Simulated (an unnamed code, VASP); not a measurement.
# Two plane-wave programs on Te

```
CELL_PARAMETERS angstrom
5.40515 0.00000 0.00000
-2.70257 4.68099 0.00000
0.00000 0.00000 6.70424
ATOMIC_POSITIONS crystal
Te 0.66667 0.33333 0.74227
Te 0.66667 0.33333 0.25773
Te 0.00000 0.00000 0.00000
Te 0.00000 0.00000 0.50000
Te 0.33333 0.66667 0.00000
```

Alike in both runs: task single point; functional PBE; k mesh 6 × 6 × 4; occupations gaussian, width 0.1 eV; no spin polarisation.

|  | VASP | unnamed code |
| --- | --- | --- |
| version | VASP 6.6.1 | unnamed code |
| potentials or method | VASP PAW PBE potentials, release 64 (Te) | scalar-relativistic, plane waves, PAW |
| plane-wave cutoff (eV) | 520 | 420 |
| valence electrons in the cell | 30 | 80 |

```csv
,VASP,unnamed code,unnamed code less VASP
gap on the k mesh at the Fermi level (eV),none,none,-
pressure (GPa),-2.3,-2.3,+0.06
"traceless stress, the component that is largest in VASP (GPa)",-0.70,-0.69,+0.004
rms of the force components (eV/Å),0.047,0.047,0.0000
```

Atom by atom the forces differ by 0.000 eV/Å (rms over components). A gap of «none» marks a metal or a gap that the smearing closes. VASP's potentials hold 30 valence electrons a cell and the unnamed code's 80, so a difference there can come from the potentials and not from the codes.

Neither program's run includes spin-orbit coupling.

How long it took:

|  | VASP | unnamed code |
| --- | --- | --- |
| wall time | not given | 22 s |
| run on | 1 core | 1 thread |
| processor | AMD EPYC 9R45 (Zen 5) | Arm Neoverse N1 |
| launch command | `mpirun -np 1 vasp_std > vasp.out` | `dft run input.yaml --threads 1 --pin off --max-ram 2560MiB --backend cpu --events-out ev --progress --plain --runs-dir out` |

Each time is that of a single run on a shared host, so it is rough. A run may also have computed things that aren't shown. The unnamed code was a development build. These times show the scale of the cost.
